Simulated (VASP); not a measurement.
# Yb in VASP: single point with PBE

Aim: the single point of Yb with PBE.

All numbers are computed with VASP 6.6.1; they aren't measurements. Logs are shortened: lines on timing, memory, paths and dates and some standing lists are left out, and cuts for length are marked.

### 1 The cell of the first run

The cell holds a slab with vacuum, 3 atoms: a = 3.693 Å, b = 3.693 Å, c = 18.908 Å, α = 90.00°, β = 90.00°, γ = 120.00°.

### 2 Single point, PBE

Contents of INCAR:

```
SYSTEM = Yb
PREC = Accurate
ENCUT = 560
EDIFF = 1E-6
ISMEAR = -1
SIGMA = 0.08
LREAL = .FALSE.
LASPH = .TRUE.
NELM = 300
ALGO = Normal
ISIF = 2
LWAVE = .FALSE.
LCHARG = .TRUE.
LDIPOL = .TRUE.
IDIPOL = 3
DIPOL = 0.5 0.5 0.500
GGA = PE
LVHAR = .TRUE.
LVACPOTAV = .TRUE.
NBANDS = 43
GGA_COMPAT = .FALSE.
LMAXMIX = 6
NELMDL = -8
AMIX = 0.1
BMIX = 1E-4
AMIX_MAG = 0.4
BMIX_MAG = 1E-4
KPAR = 4
```

Contents of KPOINTS:

```
Automatic mesh
0
G
  11 11 1
  0 0 0
```

Contents of POSCAR:

```
Yb
1.0
    3.6933394647      0.0000000000      0.0000000000
   -1.8466697323      3.1985258012      0.0000000000
    0.0000000000      0.0000000000     18.9081000000
Yb
3
Direct
    0.1666666667      0.3333333333      0.3437690042
    0.5000000000      1.0000000000      0.5000001659
    0.8333333333      0.6666666667      0.6562309958
```

Potentials or basis: VASP PAW PBE potentials, release 64 (Yb).

Launch:

```
cat potpaw_PBE.64/Yb/POTCAR > POTCAR
mpirun -np 4 vasp_std > vasp.out
```

OUTCAR:

```text
SYSTEM = Yb
   PREC = Accurate
   ENCUT = 560
   EDIFF = 1E-6
   ISMEAR = -1
   LREAL = .FALSE.
   LASPH = .TRUE.
   NELM = 300
   ISIF = 2
   GGA = PE
   NELMDL = -8
   AMIX = 0.1
   AMIX_MAG = 0.4

 ion  position               nearest neighbor table
   1  0.167  0.333  0.344-   2 3.64   2 3.64   2 3.64
   2  0.500  0.000  0.500-   3 3.64   3 3.64   3 3.64   1 3.64   1 3.64   1 3.64
   3  0.833  0.667  0.656-   2 3.64   2 3.64   2 3.64

  LATTYP: Found a hexagonal cell.
 ALAT       =     3.6933394647
 C/A-ratio  =     5.1195131617

  Lattice vectors:

 A1 = (   3.6933394647,   0.0000000000,   0.0000000000)
 A2 = (  -1.8466697323,   3.1985258012,   0.0000000000)
 A3 = (   0.0000000000,   0.0000000000,  18.9081000000)

Analysis of symmetry for initial positions (statically):
=====================================================================
 Subroutine PRICEL returns:
 Original cell was already a primitive cell.

 Routine SETGRP: Setting up the symmetry group for a
 hexagonal supercell.

 Subroutine GETGRP returns: Found 12 space group operations
 (whereof  4 operations were pure point group operations)
 out of a pool of 24 trial point group operations.

The static configuration has the point symmetry C_2h.
 The point group associated with its full space group is D_3d.

Analysis of symmetry for dynamics (positions and initial velocities):
=====================================================================
 Subroutine PRICEL returns:
 Original cell was already a primitive cell.

 Routine SETGRP: Setting up the symmetry group for a
 hexagonal supercell.

 Subroutine GETGRP returns: Found 12 space group operations
 (whereof  4 operations were pure point group operations)
 out of a pool of 24 trial point group operations.

The dynamic configuration has the point symmetry C_2h.
 The point group associated with its full space group is D_3d.

 Subroutine INISYM returns: Found 12 space group operations
 (whereof  4 operations are pure point group operations),
 and found     1 'primitive' translations

----------------------------------------------------------------------------------------

                                     Primitive cell

  volume of cell :     223.3660

  direct lattice vectors                    reciprocal lattice vectors
     3.693339465  0.000000000  0.000000000     0.270757673  0.156322016  0.000000000
    -1.846669732  3.198525801  0.000000000     0.000000000  0.312644031  0.000000000
     0.000000000  0.000000000 18.908100000     0.000000000  0.000000000  0.052887387

  length of vectors
     3.693339465  3.693339465 18.908100000     0.312644031  0.312644031  0.052887387

  position of ions in fractional coordinates (direct lattice)
     0.166666667  0.333333333  0.343769004
     0.500000000  0.000000000  0.500000166
     0.833333333  0.666666667  0.656230996

  ion indices of the primitive-cell ions
   primitive index   ion index
                 1           1
                 2           2
                 3           3

----------------------------------------------------------------------------------------

 KPOINTS: Automatic mesh

Automatic generation of k-mesh.
 Grid dimensions read from file:
 generate k-points for:   11   11    1

 Generating k-lattice:

  Cartesian coordinates                     Fractional coordinates (reciprocal lattice)
     0.024614334  0.014211092  0.000000000     0.090909091  0.000000000  0.000000000
     0.000000000  0.028422185  0.000000000     0.000000000  0.090909091  0.000000000
     0.000000000  0.000000000  0.052887387     0.000000000  0.000000000  1.000000000

  Length of vectors
     0.028422185  0.028422185  0.052887387

  Shift w.r.t. Gamma in fractional coordinates (k-lattice)
     0.000000000  0.000000000  0.000000000

 Subroutine IBZKPT returns following result:
 ===========================================

 Found     16 irreducible k-points:

 Following reciprocal coordinates:
            Coordinates               Weight
  0.000000  0.000000  0.000000      1.000000
  0.090909  0.000000  0.000000      6.000000
  0.181818  0.000000  0.000000      6.000000
  0.272727  0.000000  0.000000      6.000000
  0.363636  0.000000  0.000000      6.000000
  0.454545  0.000000  0.000000      6.000000
[... 8 lines left out ...]
  0.272727  0.272727  0.000000      6.000000
  0.363636  0.272727  0.000000      6.000000
   k-points           NKPTS =     16   k-points in BZ     NKDIM =     16   number of bands    NBANDS=     43
   number of dos      NEDOS =    301   number of ions     NIONS =      3
   total plane-waves  NPLWV = 135000
   dimension x,y,z NGX =    30 NGY =   30 NGZ =  150
   dimension x,y,z NGXF=    60 NGYF=   60 NGZF=  300
   ions per type =               3
   NGX,Y,Z   is equivalent  to a cutoff of  13.50, 13.50, 13.19 a.u.
   NGXF,Y,Z  is equivalent  to a cutoff of  27.01, 27.01, 26.38 a.u.
 SYSTEM =  Yb
   PREC   = accura    normal or accurate (medium, high low for compatibility)
   ISTART =      0    job   : 0-new  1-cont  2-samecut
   ICHARG =      2    charge: 1-file 2-atom 10-const
   ISPIN  =      1    spin polarized calculation?
   LNONCOLLINEAR =      F non collinear calculations
   LSORBIT =      F    spin-orbit coupling
   LASPH  =      T    aspherical Exc in radial PAW
   ENCUT  =  560.0 eV  41.16 Ry    6.42 a.u.   7.13  7.13 36.48*2*pi/ulx,y,z
   NELM   =    300;   NELMIN=  2; NELMDL= -8     # of ELM steps
   EDIFF  = 0.1E-05   stopping-criterion for ELM
   LREAL  =      F    real-space projection
   EDIFFG = 0.1E-04   stopping-criterion for IOM
   NSW    =      0    number of steps for IOM
   IBRION =     -1    ionic relax: 0-MD 1-quasi-New 2-CG
   NFREE  =      0    steps in history (QN), initial steepest desc. (CG)
   ISIF   =      2    stress and relaxation
   ISYM   =      2    0-nonsym 1-usesym 2-fastsym
   POTIM  = 0.5000    time-step for ionic-motion
   TEBEG  =    0.0;   TEEND  =   0.0 temperature during run
   PSTRESS=    0.0 pullay stress
   NELECT =      72.0000    total number of electrons
   NUPDOWN=      -1.0000    fix difference up-down
   EMIN   =  10.00;   EMAX   =-10.00  energy-range for DOS
   EFERMI =   0.00;   METHOD = LEGACY
   ISMEAR =    -1;   SIGMA  =   0.08  broadening in eV -4-tet -1-fermi 0-gaus
   EFERMI_NEDOS =   21; number of points for ismear=-14 and -15
   IALGO  =     38    algorithm
   IMIX   =      4    mixing-type and parameters
     AMIX     =   0.10;   BMIX     =  0.00
     AMIX_MAG =   0.40;   BMIX_MAG =  0.00
  volume/ion in A,a.u.               =      74.46       502.45
  Fermi-wavevector in a.u.,A,eV,Ry     =   1.122484  2.121186 17.142925  1.259969
  Thomas-Fermi vector in A             =   2.259144
   LORBIT       =      0    0 simple, 1 ext, 2 COOP (PROOUT), +10 PAW based schemes
   GGA     = PE    functional components
   LHFCALC =     F    Hartree Fock is set to
   AEXX    =    0.0000 exact exchange contribution
   IVDW    =     0    specifies the selected vdW correction
   LEPSILON=     F    determine dielectric tensor
   LRPA    =     F    only Hartree local field effects (RPA)
 non-spin polarized calculation
  energy-cutoff  :      560.00
  volume of cell :      223.37
 maximum number of plane-waves:      6771
 NGX is ok and might be reduce to    30

 number of electron      72.0000026 magnetization

 dipolmoment           0.000000      0.000000     -0.000038 electrons x Angstroem

 Free energy of the ion-electron system (eV)
  ---------------------------------------------------
  ext. energy  EPLUGINS =         0.00000000
  ---------------------------------------------------
  free energy    TOTEN  =        -9.86453273 eV

  energy without entropy =       -9.71493639  energy(sigma->0) =       -9.78973456

 E-fermi :  -0.5022     XC(G=0):  -5.3483

 val. band max:       -0.6447624473   @ k =   0.3636   0.2727   0.0000
 cond. band min:      -0.4212052611   @ k =   0.2727   0.2727   0.0000
 fundamental gap:      0.2235571862
 Fermi energy:        -0.5022064733

 k-point     1 :       0.0000    0.0000    0.0000
  band No.  band energies     occupation
      1     -52.4537      2.00000
      2     -52.4530      2.00000
      3     -52.2735      2.00000
      4     -24.9501      2.00000
      5     -24.8887      2.00000
      6     -24.6736      2.00000
[... 35 lines left out ...]
     42       2.1238      0.00000
     43       2.3251      0.00000

 k-point     2 :       0.0909    0.0000    0.0000
  band No.  band energies     occupation
      1     -52.4528      2.00000
      2     -52.4521      2.00000
      3     -52.2726      2.00000
      4     -24.9438      2.00000
      5     -24.8870      2.00000
      6     -24.6974      2.00000
[... 35 lines left out ...]
     42       2.1491      0.00000
     43       2.2607      0.00000

 k-point     3 :       0.1818    0.0000    0.0000
  band No.  band energies     occupation
      1     -52.4503      2.00000
      2     -52.4497      2.00000
      3     -52.2702      2.00000
      4     -24.9270      2.00000
      5     -24.8829      2.00000
      6     -24.7596      2.00000
[... 35 lines left out ...]
     42       1.7998      0.00000
     43       2.1210      0.00000

 k-point     4 :       0.2727    0.0000    0.0000
  band No.  band energies     occupation
      1     -52.4470      2.00000
      2     -52.4464      2.00000
      3     -52.2671      2.00000
      4     -24.9069      2.00000
      5     -24.8791      2.00000
      6     -24.8341      2.00000
[... 495 lines left out ...]
     42       1.2823      0.00000
     43       1.5828      0.00000

 k-point    15 :       0.2727    0.2727    0.0000
  band No.  band energies     occupation
      1     -52.4413      2.00000
      2     -52.4408      2.00000
      3     -52.2617      2.00000
      4     -24.9055      2.00000
      5     -24.8898      2.00000
      6     -24.8709      2.00000
[... 35 lines left out ...]
     42       1.2293      0.00000
     43       1.4232      0.00000

 k-point    16 :       0.3636    0.2727    0.0000
  band No.  band energies     occupation
      1     -52.4407      2.00000
      2     -52.4402      2.00000
      3     -52.2611      2.00000
      4     -24.8984      2.00000
      5     -24.8831      2.00000
      6     -24.8699      2.00000
[... 35 lines left out ...]
     42       0.8575      0.00000
     43       1.2080      0.00000

------------------------ aborting loop because EDIFF is reached ----------------------------------------

  FORCE on cell =-STRESS in cart. coord.  units (eV):
  Direction    XX          YY          ZZ          XY          YZ          ZX
  --------------------------------------------------------------------------------------
  -------------------------------------------------------------------------------------
  Total        0.0498879      0.0498879     -0.3109750      0.0000000      0.0000000      0.0000000
  in kB        0.3578400      0.3578400     -2.2305868      0.0000000      0.0000000      0.0000000
  external PRESSURE =      -0.5049689 kB  Pullay stress =       0.0000000 kB

 VOLUME and BASIS-vectors are now :
 -----------------------------------------------------------------------------
  energy-cutoff  :      560.00
  volume of cell :      223.37
      direct lattice vectors                 reciprocal lattice vectors
     3.693339465  0.000000000  0.000000000     0.270757673  0.156322016  0.000000000
    -1.846669732  3.198525801  0.000000000     0.000000000  0.312644031  0.000000000
     0.000000000  0.000000000 18.908100000     0.000000000  0.000000000  0.052887387

 POSITION                                       TOTAL-FORCE (eV/Angst)
 -----------------------------------------------------------------------------------
      0.00000      1.06618      6.50002         0.000000      0.000000      0.015826
      1.84667      0.00000      9.45405         0.000000      0.000000      0.000000
      1.84667      2.13235     12.40808        -0.000000     -0.000000     -0.015826
 -----------------------------------------------------------------------------------
    total drift:                                0.000001     -0.000001     -0.015876

  FREE ENERGIE OF THE ION-ELECTRON SYSTEM (eV)
  ---------------------------------------------------
  free  energy   TOTEN  =        -9.8645327341 eV

  energy  without entropy=       -9.7149363898  energy(sigma->0) =       -9.78973456

 vacuum level on the upper side and lower side of the slab         2.276         2.276
```

It took 13 min on 4 MPI ranks of Intel Xeon Platinum 8259CL at 2.50GHz (Skylake/Cascade Lake), shared host; peak memory 0.44 GiB.

What came out:

```yaml
Free_energy: -9.8645 eV
Largest_force: 0.016 eV/Å
```

Forces in eV/Å, atoms in the order of the input:
```
Yb   0.000  0.000  0.016
Yb   0.000  0.000  0.000
Yb   0.000  0.000 -0.016
```

Levels at points of the mesh, in eV from the Fermi level:
```csv
k point,band 33,band 34,band 35,band 36,band 37,band 38,band 39,band 40
"(0.00, 0.00, 0.00)",-0.42,-0.40,-0.40,-0.38,0.12,0.29,1.25,2.27
```

Caveat: spin-orbit coupling is left out, which moves the levels of the heavy elements. Spin polarisation is off, so any magnetic state and its effect on volume and gap are missing.
